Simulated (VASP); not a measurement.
# InP in VASP: further runs

InP is run at these levels: PBE+D3(BJ); tasks: single point.

Everything below comes from runs of VASP 6.6.1. Logs are shortened: lines on timing, memory, paths and dates and some standing lists are left out, and cuts for length are marked.

## Step 1: The cell of the first run

The cell holds a slab with vacuum, 2 atoms: a = 4.075 Å, b = 4.075 Å, c = 28.000 Å, α = 90.00°, β = 90.00°, γ = 120.00°.

## Step 2: Single point, PBE+D3(BJ)

File INCAR:

```
PREC = Accurate
ENCUT = 400
EDIFF = 1E-6
ISMEAR = 0
SIGMA = 0.02
LREAL = F
LASPH = T
NELM = 120
ALGO = Normal
ISIF = 2
LWAVE = F
LCHARG = F
LDIPOL = T
IDIPOL = 3
DIPOL = 0.5 0.5 0.500
GGA = PE
IVDW = 12
NBANDS = 16
GGA_COMPAT = F
NELMDL = -8
```

File KPOINTS:

```
Automatic mesh
0
Gamma
  9 9 1
```

File POSCAR:

```
InP
1.0
    4.0750000000      0.0000000000      0.0000000000
   -2.0375000000      3.5290535204      0.0000000000
    0.0000000000      0.0000000000     28.0000000000
In P
1 1
Direct
    0.3333333333      0.6666666667      0.5178571429
    0.6666666667      0.3333333333      0.4821428571
```

Potentials or basis: VASP PAW PBE potentials, release 64 (In_d, P).

The run is started by

```console
cat potpaw_PBE.64/In_d/POTCAR potpaw_PBE.64/P/POTCAR > POTCAR
mpirun -np 1 vasp_std > vasp.out
```

OUTCAR:

```text
PREC = Accurate
   ENCUT = 400
   EDIFF = 1E-6
   ISMEAR = 0
   LREAL = F
   LASPH = T
   NELM = 120
   ISIF = 2
   GGA = PE
   IVDW = 12
   NELMDL = -8
 IVDW          = 12

 ion  position               nearest neighbor table
   1  0.333  0.667  0.518-   2 2.56   2 2.56   2 2.56
   2  0.667  0.333  0.482-   1 2.56   1 2.56   1 2.56

  LATTYP: Found a hexagonal cell.
 ALAT       =     4.0750000000
 C/A-ratio  =     6.8711656442

  Lattice vectors:

 A1 = (   4.0750000000,   0.0000000000,   0.0000000000)
 A2 = (  -2.0375000000,   3.5290535204,   0.0000000000)
 A3 = (   0.0000000000,   0.0000000000,  28.0000000000)

Analysis of symmetry for initial positions (statically):
=====================================================================
 Subroutine PRICEL returns:
 Original cell was already a primitive cell.

 Routine SETGRP: Setting up the symmetry group for a
 hexagonal supercell.

 Subroutine GETGRP returns: Found  6 space group operations
 (whereof  6 operations were pure point group operations)
 out of a pool of 24 trial point group operations.

The static configuration has the point symmetry C_3v.

Analysis of symmetry for dynamics (positions and initial velocities):
=====================================================================
 Subroutine PRICEL returns:
 Original cell was already a primitive cell.

 Routine SETGRP: Setting up the symmetry group for a
 hexagonal supercell.

 Subroutine GETGRP returns: Found  6 space group operations
 (whereof  6 operations were pure point group operations)
 out of a pool of 24 trial point group operations.

The dynamic configuration has the point symmetry C_3v.

 Subroutine INISYM returns: Found  6 space group operations
 (whereof  6 operations are pure point group operations),
 and found     1 'primitive' translations

----------------------------------------------------------------------------------------

                                     Primitive cell

  volume of cell :     402.6650

  direct lattice vectors                    reciprocal lattice vectors
     4.075000000  0.000000000  0.000000000     0.245398773  0.141681048  0.000000000
    -2.037500000  3.529053520  0.000000000     0.000000000  0.283362095  0.000000000
     0.000000000  0.000000000 28.000000000     0.000000000  0.000000000  0.035714286

  length of vectors
     4.075000000  4.075000000 28.000000000     0.283362095  0.283362095  0.035714286

  position of ions in fractional coordinates (direct lattice)
     0.333333333  0.666666667  0.517857143
     0.666666667  0.333333333  0.482142857

  ion indices of the primitive-cell ions
   primitive index   ion index
                 1           1
                 2           2

----------------------------------------------------------------------------------------

 KPOINTS: Automatic mesh

Automatic generation of k-mesh.
 Grid dimensions read from file:
 generate k-points for:    9    9    1

 Generating k-lattice:

  Cartesian coordinates                     Fractional coordinates (reciprocal lattice)
     0.027266530  0.015742339  0.000000000     0.111111111  0.000000000  0.000000000
     0.000000000  0.031484677  0.000000000     0.000000000  0.111111111  0.000000000
     0.000000000  0.000000000  0.035714286     0.000000000  0.000000000  1.000000000

  Length of vectors
     0.031484677  0.031484677  0.035714286

  Shift w.r.t. Gamma in fractional coordinates (k-lattice)
     0.000000000  0.000000000  0.000000000

 Subroutine IBZKPT returns following result:
 ===========================================

 Found     12 irreducible k-points:

 Following reciprocal coordinates:
            Coordinates               Weight
  0.000000  0.000000  0.000000      1.000000
  0.111111  0.000000  0.000000      6.000000
  0.222222  0.000000  0.000000      6.000000
  0.333333  0.000000  0.000000      6.000000
  0.444444  0.000000  0.000000      6.000000
  0.111111  0.111111  0.000000      6.000000
  0.222222  0.111111  0.000000     12.000000
  0.333333  0.111111  0.000000     12.000000
  0.444444  0.111111  0.000000      6.000000
  0.222222  0.222222  0.000000      6.000000
  0.333333  0.222222  0.000000     12.000000
  0.333333  0.333333  0.000000      2.000000
   k-points           NKPTS =     12   k-points in BZ     NKDIM =     12   number of bands    NBANDS=     16
   number of dos      NEDOS =    301   number of ions     NIONS =      2
   total plane-waves  NPLWV = 150528
   dimension x,y,z NGX =    28 NGY =   28 NGZ =  192
   dimension x,y,z NGXF=    56 NGYF=   56 NGZF=  384
   ions per type =               1   1
   NGX,Y,Z   is equivalent  to a cutoff of  11.42, 11.42, 11.40 a.u.
   NGXF,Y,Z  is equivalent  to a cutoff of  22.85, 22.85, 22.80 a.u.
 SYSTEM =  unknown system
   PREC   = accura    normal or accurate (medium, high low for compatibility)
   ISTART =      0    job   : 0-new  1-cont  2-samecut
   ICHARG =      2    charge: 1-file 2-atom 10-const
   ISPIN  =      1    spin polarized calculation?
   LNONCOLLINEAR =      F non collinear calculations
   LSORBIT =      F    spin-orbit coupling
   LASPH  =      T    aspherical Exc in radial PAW
   ENCUT  =  400.0 eV  29.40 Ry    5.42 a.u.   6.65  6.65 45.66*2*pi/ulx,y,z
   NELM   =    120;   NELMIN=  2; NELMDL= -8     # of ELM steps
   EDIFF  = 0.1E-05   stopping-criterion for ELM
   LREAL  =      F    real-space projection
   EDIFFG = 0.1E-04   stopping-criterion for IOM
   NSW    =      0    number of steps for IOM
   IBRION =     -1    ionic relax: 0-MD 1-quasi-New 2-CG
   NFREE  =      0    steps in history (QN), initial steepest desc. (CG)
   ISIF   =      2    stress and relaxation
   ISYM   =      2    0-nonsym 1-usesym 2-fastsym
   POTIM  = 0.5000    time-step for ionic-motion
   TEBEG  =    0.0;   TEEND  =   0.0 temperature during run
   PSTRESS=    0.0 pullay stress
   NELECT =      18.0000    total number of electrons
   NUPDOWN=      -1.0000    fix difference up-down
   EMIN   =  10.00;   EMAX   =-10.00  energy-range for DOS
   EFERMI =   0.00;   METHOD = LEGACY
   ISMEAR =     0;   SIGMA  =   0.02  broadening in eV -4-tet -1-fermi 0-gaus
   EFERMI_NEDOS =   21; number of points for ismear=-14 and -15
   IALGO  =     38    algorithm
   IMIX   =      4    mixing-type and parameters
     AMIX     =   0.40;   BMIX     =  1.00
     AMIX_MAG =   1.60;   BMIX_MAG =  1.00
  volume/ion in A,a.u.               =     201.33      1358.66
  Fermi-wavevector in a.u.,A,eV,Ry     =   0.581011  1.097952  4.592970  0.337574
  Thomas-Fermi vector in A             =   1.625347
   LORBIT       =      0    0 simple, 1 ext, 2 COOP (PROOUT), +10 PAW based schemes
   GGA     = PE    functional components
   LHFCALC =     F    Hartree Fock is set to
   AEXX    =    0.0000 exact exchange contribution
   IVDW    =    12    specifies the selected vdW correction
   LEPSILON=     F    determine dielectric tensor
   LRPA    =     F    only Hartree local field effects (RPA)
 non-spin polarized calculation
 Gauss-broadening in eV      SIGMA  =   0.02
  energy-cutoff  :      400.00
  volume of cell :      402.67
 maximum number of plane-waves:      7365
 NGX is ok and might be reduce to    28
   NGX = 13   NGY = 13   NGZ = 91

 dipolmoment           0.000000      0.000000      0.000004 electrons x Angstroem

 number of electron      17.9999993 magnetization

 dipolmoment           0.000000      0.000000     -0.144969 electrons x Angstroem

 Free energy of the ion-electron system (eV)
  ---------------------------------------------------
  ext. energy  EPLUGINS =         0.00000000
  ---------------------------------------------------
  free energy    TOTEN  =        -7.24938768 eV

  energy without entropy =       -7.24938768  energy(sigma->0) =       -7.24938768

 E-fermi :  -2.9815     XC(G=0):  -1.6685

 val. band max:       -3.1243072442   @ k =   0.0000   0.0000   0.0000
 cond. band min:      -2.3591566755   @ k =   0.4444   0.1111   0.0000
 fundamental gap:      0.7651505687
 Fermi energy:        -2.9815115844

 k-point     1 :       0.0000    0.0000    0.0000
  band No.  band energies     occupation
      1     -17.4152      2.00000
      2     -17.3426      2.00000
      3     -17.3426      2.00000
      4     -17.2180      2.00000
      5     -17.2180      2.00000
      6     -13.5503      2.00000
[... 8 lines left out ...]
     15       1.8651      0.00000
     16       1.9614      0.00000

 k-point     2 :       0.1111    0.0000    0.0000
  band No.  band energies     occupation
      1     -17.4141      2.00000
      2     -17.3492      2.00000
      3     -17.3415      2.00000
      4     -17.2205      2.00000
      5     -17.2108      2.00000
      6     -13.4312      2.00000
[... 8 lines left out ...]
     15       1.8919      0.00000
     16       2.0457      0.00000

 k-point     3 :       0.2222    0.0000    0.0000
  band No.  band energies     occupation
      1     -17.4224      2.00000
      2     -17.3554      2.00000
      3     -17.3398      2.00000
      4     -17.2261      2.00000
      5     -17.1912      2.00000
      6     -13.0926      2.00000
[... 8 lines left out ...]
     15       2.2821      0.00000
     16       2.5778      0.00000

 k-point     4 :       0.3333    0.0000    0.0000
  band No.  band energies     occupation
      1     -17.4454      2.00000
      2     -17.3493      2.00000
      3     -17.3394      2.00000
      4     -17.2313      2.00000
      5     -17.1672      2.00000
      6     -12.6093      2.00000
[... 8 lines left out ...]
     15       2.9700      0.00000
     16       3.2182      0.00000

 k-point     5 :       0.4444    0.0000    0.0000
  band No.  band energies     occupation
      1     -17.4633      2.00000
      2     -17.3433      2.00000
      3     -17.3397      2.00000
      4     -17.2336      2.00000
      5     -17.1508      2.00000
      6     -12.1882      2.00000
[... 8 lines left out ...]
     15       3.3776      0.00000
     16       3.4123      0.00000

 k-point     6 :       0.1111    0.1111    0.0000
  band No.  band energies     occupation
      1     -17.4175      2.00000
      2     -17.3556      2.00000
      3     -17.3403      2.00000
      4     -17.2239      2.00000
      5     -17.1981      2.00000
      6     -13.2017      2.00000
[... 8 lines left out ...]
     15       2.1460      0.00000
     16       2.2301      0.00000

 k-point     7 :       0.2222    0.1111    0.0000
  band No.  band energies     occupation
      1     -17.4341      2.00000
      2     -17.3532      2.00000
      3     -17.3401      2.00000
      4     -17.2279      2.00000
      5     -17.1783      2.00000
      6     -12.7851      2.00000
[... 8 lines left out ...]
     15       2.4518      0.00000
     16       2.7647      0.00000

 k-point     8 :       0.3333    0.1111    0.0000
  band No.  band energies     occupation
      1     -17.4544      2.00000
      2     -17.3458      2.00000
      3     -17.3406      2.00000
      4     -17.2301      2.00000
      5     -17.1608      2.00000
      6     -12.3077      2.00000
[... 8 lines left out ...]
     15       2.8239      0.00000
     16       3.5839      0.00000

 k-point     9 :       0.4444    0.1111    0.0000
  band No.  band energies     occupation
      1     -17.4630      2.00000
      2     -17.3435      2.00000
      3     -17.3400      2.00000
      4     -17.2305      2.00000
      5     -17.1538      2.00000
      6     -12.0663      2.00000
[... 8 lines left out ...]
     15       3.4760      0.00000
     16       3.6112      0.00000

 k-point    10 :       0.2222    0.2222    0.0000
  band No.  band energies     occupation
      1     -17.4478      2.00000
      2     -17.3493      2.00000
      3     -17.3402      2.00000
      4     -17.2262      2.00000
      5     -17.1689      2.00000
      6     -12.3567      2.00000
[... 8 lines left out ...]
     15       2.6458      0.00000
     16       3.3237      0.00000

 k-point    11 :       0.3333    0.2222    0.0000
  band No.  band energies     occupation
      1     -17.4570      2.00000
      2     -17.3497      2.00000
      3     -17.3364      2.00000
      4     -17.2226      2.00000
      5     -17.1659      2.00000
      6     -11.9995      2.00000
[... 8 lines left out ...]
     15       3.4688      0.00000
     16       3.8157      0.00000

 k-point    12 :       0.3333    0.3333    0.0000
  band No.  band energies     occupation
      1     -17.4569      2.00000
      2     -17.3528      2.00000
      3     -17.3333      2.00000
      4     -17.2160      2.00000
      5     -17.1726      2.00000
      6     -11.8630      2.00000
[... 8 lines left out ...]
     15       3.8259      0.00000
     16       4.2988      0.00000

------------------------ aborting loop because EDIFF is reached ----------------------------------------

 vacuum level on the upper side and lower side of the slab       (xc-potential included)        -0.898         0.888

 Edisp (eV)   -0.27413

 E8    (eV) :    -0.1296

  FORCE on cell =-STRESS in cart. coord.  units (eV):
  Direction    XX          YY          ZZ          XY          YZ          ZX
  --------------------------------------------------------------------------------------
  -------------------------------------------------------------------------------------
  Total       0.06953     0.06953    -1.30682     0.00000     0.00000     0.00000
  in kB       0.27665     0.27665    -5.19975     0.00000     0.00000     0.00000
  external pressure =       -1.55 kB  Pullay stress =        0.00 kB

 VOLUME and BASIS-vectors are now :
 -----------------------------------------------------------------------------
  energy-cutoff  :      400.00
  volume of cell :      402.67
      direct lattice vectors                 reciprocal lattice vectors
     4.075000000  0.000000000  0.000000000     0.245398773  0.141681048  0.000000000
    -2.037500000  3.529053520  0.000000000     0.000000000  0.283362095  0.000000000
     0.000000000  0.000000000 28.000000000     0.000000000  0.000000000  0.035714286

 POSITION                                       TOTAL-FORCE (eV/Angst)
 -----------------------------------------------------------------------------------
     -0.00000      2.35270     14.50000         0.000000      0.000000     -1.292919
      2.03750      1.17635     13.50000        -0.000000     -0.000000      1.292919
 -----------------------------------------------------------------------------------
    total drift:                               -0.000000     -0.000000     -0.001092

  FREE ENERGIE OF THE ION-ELECTRON SYSTEM (eV)
  ---------------------------------------------------
  free  energy   TOTEN  =        -7.5235185429 eV

  energy  without entropy=       -7.5235185429  energy(sigma->0) =       -7.52351854

 vacuum level on the upper side and lower side of the slab         0.269         2.094
```

Wall time 2.3 min (1 thread of Intel Xeon 8481C, shared host); peak memory 0.4 GiB.

Results:

* Free energy: -7.5235 eV
* Largest force: 1.293 eV/Å
* Band gap on the k mesh: 0.77 eV (least direct gap 1.04 eV)
* Dispersion energy per atom: -0.137 eV

Forces on the atoms (eV/Å):
```
In   0.000  0.000 -1.293
P    0.000  0.000  1.293
```

Levels at points of the mesh, in eV from the valence-band top:
```tsv
k point	band 5	band 6	band 7	band 8	band 9	band 10	band 11	band 12	band 13	band 14
(0.00, 0.00, 0.00)	-14.09	-10.43	-3.40	0.00	0.00	1.04	2.49	3.49	3.98	4.85
```

Caveat: semilocal functionals underestimate gaps, and a narrow one can read as zero; spin-orbit coupling is left out, which moves the levels of the heavy elements.

(Continued in part 2 of 2.)
